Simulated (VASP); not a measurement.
# CdTe in VASP: notebook

The runs below take CdTe through single point, with PBE+D3(BJ).

All numbers are computed with VASP 6.6.1; they aren't measurements. Logs are shortened: lines on timing, memory, paths and dates and some standing lists are left out, and cuts for length are marked.

### 1 The cell of the first run

The cell holds a slab with vacuum, 4 atoms: a = 4.680 Å, b = 4.680 Å, c = 18.560 Å, α = 90.00°, β = 90.00°, γ = 120.00°.

### 2 Single point, PBE+D3(BJ)

Input file INCAR:

```
ALGO = Normal ; DIPOL = 0.5 0.5 0.373
EDIFF = 1E-6 ; ENCUT = 400
GGA = PE ; GGA_COMPAT = False
IDIPOL = 3 ; ISIF = 2
ISMEAR = 0 ; IVDW = 12
LASPH = True ; LCHARG = False
LDIPOL = True ; LREAL = False
LWAVE = False ; NBANDS = 26
NELM = 120 ; NELMDL = -8
PREC = Accurate ; SIGMA = 0.05
```

Input file KPOINTS:

```
k-points
0
Gamma
  6 6 1
```

Input file POSCAR:

```
CdTe
1.0
    4.6795456518      0.0000000000      0.0000000000
   -2.3397728259      4.0526054126      0.0000000000
    0.0000000000      0.0000000000     18.5599104577
Cd Te
2 2
Direct
    0.3333333333      0.6666666667      0.2710118263
    0.6666666667      0.3333333333      0.5043079534
    0.6666666667      0.3333333333      0.2424580663
    0.3333333333      0.6666666667      0.4757541934
```

Potentials or basis: VASP PAW PBE potentials, release 64 (Cd, Te).

Command:

```bash
> cat potpaw_PBE.64/Cd/POTCAR potpaw_PBE.64/Te/POTCAR > POTCAR
> mpirun -np 1 vasp_std > vasp.out
```

OUTCAR:

```text
EDIFF = 1E-6
   ENCUT = 400
   GGA = PE
   ISIF = 2
   ISMEAR = 0
   IVDW = 12
   LASPH = True
   LREAL = False
   NELM = 120
   NELMDL = -8
   PREC = Accurate
 IVDW          = 12

 ion  position               nearest neighbor table
   1  0.333  0.667  0.271-   3 2.75   3 2.75   3 2.75
   2  0.667  0.333  0.504-   4 2.75   4 2.75   4 2.75
   3  0.667  0.333  0.242-   1 2.75   1 2.75   1 2.75
   4  0.333  0.667  0.476-   2 2.75   2 2.75   2 2.75

  LATTYP: Found a hexagonal cell.
 ALAT       =     4.6795456518
 C/A-ratio  =     3.9661778811

  Lattice vectors:

 A1 = (   4.6795456518,   0.0000000000,   0.0000000000)
 A2 = (  -2.3397728259,   4.0526054126,   0.0000000000)
 A3 = (   0.0000000000,   0.0000000000,  18.5599104577)

Analysis of symmetry for initial positions (statically):
=====================================================================
 Subroutine PRICEL returns:
 Original cell was already a primitive cell.

 Routine SETGRP: Setting up the symmetry group for a
 hexagonal supercell.

 Subroutine GETGRP returns: Found  6 space group operations
 (whereof  6 operations were pure point group operations)
 out of a pool of 24 trial point group operations.

The static configuration has the point symmetry C_3v.

Analysis of symmetry for dynamics (positions and initial velocities):
=====================================================================
 Subroutine PRICEL returns:
 Original cell was already a primitive cell.

 Routine SETGRP: Setting up the symmetry group for a
 hexagonal supercell.

 Subroutine GETGRP returns: Found  6 space group operations
 (whereof  6 operations were pure point group operations)
 out of a pool of 24 trial point group operations.

The dynamic configuration has the point symmetry C_3v.

 Subroutine INISYM returns: Found  6 space group operations
 (whereof  6 operations are pure point group operations),
 and found     1 'primitive' translations

----------------------------------------------------------------------------------------

                                     Primitive cell

  volume of cell :     351.9767

  direct lattice vectors                    reciprocal lattice vectors
     4.679545652  0.000000000  0.000000000     0.213695960  0.123377420  0.000000000
    -2.339772826  4.052605413  0.000000000     0.000000000  0.246754840  0.000000000
     0.000000000  0.000000000 18.559910458     0.000000000  0.000000000  0.053879570

  length of vectors
     4.679545652  4.679545652 18.559910458     0.246754840  0.246754840  0.053879570

[... 74 lines left out ...]
   POTIM  = 0.5000    time-step for ionic-motion
   TEBEG  =    0.0;   TEEND  =   0.0 temperature during run
   PSTRESS=    0.0 pullay stress
   NELECT =      36.0000    total number of electrons
   NUPDOWN=      -1.0000    fix difference up-down
   EMIN   =  10.00;   EMAX   =-10.00  energy-range for DOS
   EFERMI =   0.00;   METHOD = LEGACY
   ISMEAR =     0;   SIGMA  =   0.05  broadening in eV -4-tet -1-fermi 0-gaus
   EFERMI_NEDOS =   21; number of points for ismear=-14 and -15
   IALGO  =     38    algorithm
   IMIX   =      4    mixing-type and parameters
     AMIX     =   0.40;   BMIX     =  1.00
     AMIX_MAG =   1.60;   BMIX_MAG =  1.00
  volume/ion in A,a.u.               =      87.99       593.81
  Fermi-wavevector in a.u.,A,eV,Ry     =   0.765604  1.446782  7.975054  0.586150
  Thomas-Fermi vector in A             =   1.865761
   LORBIT       =      0    0 simple, 1 ext, 2 COOP (PROOUT), +10 PAW based schemes
   GGA     = PE    functional components
   LHFCALC =     F    Hartree Fock is set to
   AEXX    =    0.0000 exact exchange contribution
   IVDW    =    12    specifies the selected vdW correction
   LEPSILON=     F    determine dielectric tensor
   LRPA    =     F    only Hartree local field effects (RPA)
 non-spin polarized calculation
 Gauss-broadening in eV      SIGMA  =   0.05
  energy-cutoff  :      400.00
  volume of cell :      351.98
 maximum number of plane-waves:      6421
 NGX is ok and might be reduce to    32
   NGX = 15   NGY = 15   NGZ = 61

 number of electron      36.0000003 magnetization

 dipolmoment           0.000000      0.000000     -0.197355 electrons x Angstroem

 Free energy of the ion-electron system (eV)
  ---------------------------------------------------
  ext. energy  EPLUGINS =         0.00000000
  ---------------------------------------------------
  free energy    TOTEN  =        -8.70542158 eV

  energy without entropy =       -8.70542151  energy(sigma->0) =       -8.70542155

 E-fermi :  -1.8472     XC(G=0):  -4.0766

 val. band max:       -2.0106254294   @ k =   0.0000   0.0000   0.0000
 cond. band min:      -1.6889916289   @ k =   0.0000   0.0000   0.0000
 fundamental gap:      0.3216338005
 Fermi energy:        -1.8472295373

 k-point     1 :       0.0000    0.0000    0.0000
  band No.  band energies     occupation
      1     -13.4946      2.00000
      2     -12.3754      2.00000
      3     -11.1150      2.00000
      4     -11.1150      2.00000
      5     -10.8483      2.00000
      6     -10.8483      2.00000
[... 192 lines left out ...]
     25       3.7919      0.00000
     26       4.4446      0.00000

------------------------ aborting loop because EDIFF is reached ----------------------------------------

 vacuum level on the upper side and lower side of the slab       (xc-potential included)        -1.125         0.690

 Edisp (eV)   -0.83162

 E8    (eV) :    -0.3839

  FORCE on cell =-STRESS in cart. coord.  units (eV):
  Direction    XX          YY          ZZ          XY          YZ          ZX
  --------------------------------------------------------------------------------------
  -------------------------------------------------------------------------------------
  Total      -0.03128    -0.03128    -1.23421     0.00000     0.00000     0.00000
  in kB      -0.14240    -0.14240    -5.61803     0.00000     0.00000     0.00000
  external pressure =       -1.97 kB  Pullay stress =        0.00 kB

 VOLUME and BASIS-vectors are now :
 -----------------------------------------------------------------------------
  energy-cutoff  :      400.00
  volume of cell :      351.98
      direct lattice vectors                 reciprocal lattice vectors
     4.679545652  0.000000000  0.000000000     0.213695960  0.123377420  0.000000000
    -2.339772826  4.052605413  0.000000000     0.000000000  0.246754840  0.000000000
     0.000000000  0.000000000 18.559910458     0.000000000  0.000000000  0.053879570

 POSITION                                       TOTAL-FORCE (eV/Angst)
 -----------------------------------------------------------------------------------
     -0.00000      2.70174      5.02996         0.000000     -0.000000      0.222071
      2.33977      1.35087      9.35991         0.000000      0.000000     -0.103817
      2.33977      1.35087      4.50000         0.000000     -0.000000      0.015683
     -0.00000      2.70174      8.82996        -0.000000     -0.000000     -0.133937
 -----------------------------------------------------------------------------------
    total drift:                                0.000000      0.000000      0.000464

  FREE ENERGIE OF THE ION-ELECTRON SYSTEM (eV)
  ---------------------------------------------------
  free  energy   TOTEN  =        -9.5370394069 eV

  energy  without entropy=       -9.5370393358  energy(sigma->0) =       -9.53703937

 vacuum level on the upper side and lower side of the slab         1.700         3.572
```

Wall time 63 s (1 thread of Intel Xeon 8481C, shared host); peak memory 0.36 GiB.

What came out:

| Item | Value |
| --- | --- |
| Free energy | -9.5370 eV |
| Largest force | 0.222 eV/Å |
| Band gap on the k mesh | 0.32 eV |
| Dispersion energy per atom | -0.208 eV |

Forces in eV/Å, atoms in the order of the input:
```
Cd   0.000  0.000  0.222
Cd   0.000  0.000 -0.104
Te   0.000  0.000  0.016
Te   0.000  0.000 -0.134
```

Levels at points of the mesh, in eV from the valence-band top:
| k point | band 15 | band 16 | band 17 | band 18 | band 19 | band 20 | band 21 | band 22 |
| --- | --- | --- | --- | --- | --- | --- | --- | --- |
| (0.00, 0.00, 0.00) | -1.11 | -1.11 | 0.00 | 0.00 | 0.32 | 1.29 | 2.99 | 4.28 |
| (0.50, 0.00, 0.00) | -2.19 | -1.58 | -1.08 | -0.33 | 1.42 | 2.53 | 2.64 | 3.73 |

Caveat: semilocal functionals underestimate gaps, and a narrow one can read as zero; spin-orbit coupling is left out, which moves the levels of the heavy elements.

### 3 Single point, PBE+D3(BJ) (layers slid over each other)

Input file INCAR:

```
SYSTEM = CdTe
ALGO = Normal
DIPOL = 0.5 0.5 0.373
EDIFF = 1E-6
ENCUT = 400
GGA = PE
GGA_COMPAT = .False.
IDIPOL = 3
ISIF = 2
ISMEAR = 0
IVDW = 12
LASPH = .True.
LCHARG = .False.
LDIPOL = .True.
LREAL = .False.
LWAVE = .False.
NBANDS = 26
NELM = 120
NELMDL = -8
PREC = Accurate
SIGMA = 0.05
```

Input file KPOINTS:

```
k-points
0
Gamma
  6 6 1
  0 0 0
```

Input file POSCAR:

```
CdTe
1.0
    4.6795456518      0.0000000000      0.0000000000
   -2.3397728259      4.0526054126      0.0000000000
    0.0000000000      0.0000000000     18.5599104577
Cd Te
2 2
Direct
    0.3333333333      0.6666666667      0.2710118263
    1.3333333333      0.6666666667      0.5043079534
    0.6666666667      0.3333333333      0.2424580663
    1.0000000000      1.0000000000      0.4757541934
```

Potentials or basis: VASP PAW PBE potentials, release 64 (Cd, Te).

Command:

```bash
> cat potpaw_PBE.64/Cd/POTCAR potpaw_PBE.64/Te/POTCAR > POTCAR
> mpirun -np 1 vasp_std > vasp.out
```

Run time: 1.7 min. Hardware: 1 thread of Intel Xeon 8481C, shared host; peak memory 0.36 GiB.

Results (log left out):

```yaml
Free_energy: -9.4614 eV
Largest_force: 0.127 eV/Å
Band_gap_on_the_k_mesh: 0.61 eV
Dispersion_energy_per_atom: -0.209 eV
```

Forces in eV/Å, atoms in the order of the input:
```
Cd   0.000  0.000  0.097
Cd   0.000  0.000 -0.009
Te   0.000  0.000  0.038
Te   0.000  0.000 -0.127
```

Levels at points of the mesh, in eV from the valence-band top:
| k point | band 16 | band 17 | band 18 | band 19 | band 20 | band 21 |
| --- | --- | --- | --- | --- | --- | --- |
| (0.00, 0.00, 0.00) | -0.70 | 0.00 | 0.00 | 0.61 | 1.35 | 3.42 |
| (0.50, 0.00, 0.00) | -1.08 | -1.06 | -0.37 | 1.88 | 2.20 | 3.09 |

Caveat: the cell differs from its parent crystal (layers slid over each other); semilocal functionals underestimate gaps, and a narrow one can read as zero; spin-orbit coupling is left out, which moves the levels of the heavy elements.
